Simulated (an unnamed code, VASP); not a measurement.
## YTl2 in VASP and in the unnamed code

```xyz
3
Lattice="0.0000 3.6416 3.6416 3.6416 0.0000 3.6416 3.6416 3.6416 0.0000" Properties=species:S:1:pos:R:3 pbc="T T T"
Y     0.0000    0.0000    0.0000
Tl    1.8208    1.8208    1.8208
Tl    5.4624    5.4624    5.4624
```

Alike in both runs: functional PBE; k mesh 12 × 12 × 12; occupations gaussian, width 0.1 eV; no spin polarisation.

The unnamed code relaxed the structure, and its values are those at the end. VASP's run is a single point on that final structure, the one shown.

|  | VASP | unnamed code |
| --- | --- | --- |
| version | VASP 6.6.1 | unnamed code |
| potentials or method | VASP PAW PBE potentials, release 64 (Y_sv, Tl_d) | scalar-relativistic, plane waves, PAW |
| plane-wave cutoff (eV) | 520 | 420 |
| valence electrons in the cell | 37 | 37 |

```csv
,VASP,unnamed code,unnamed code less VASP
gap on the k mesh at the Fermi level (eV),none,none,-
pressure (GPa),0.0,0.0,+0.06
```

A gap of «none» marks a metal or a gap that the smearing closes.

Neither program's run includes spin-orbit coupling.

Run times:

|  | VASP | unnamed code |
| --- | --- | --- |
| wall time | not given | 29 s |
| run on | 1 core | 1 thread |
| processor | Intel Xeon Platinum 8488C (Sapphire Rapids) | Arm Neoverse V1 |
| launch command | `mpirun -np 1 vasp_std > vasp.out` | `dft run input.yaml --threads 1 --pin off --max-ram 2560MiB --backend cpu --events-out ev --progress --plain --runs-dir out` |

Each run was timed once on a shared host, so it is rough. The unnamed code's time covers its whole relaxation, of 3 steps. The unnamed code was a development build.
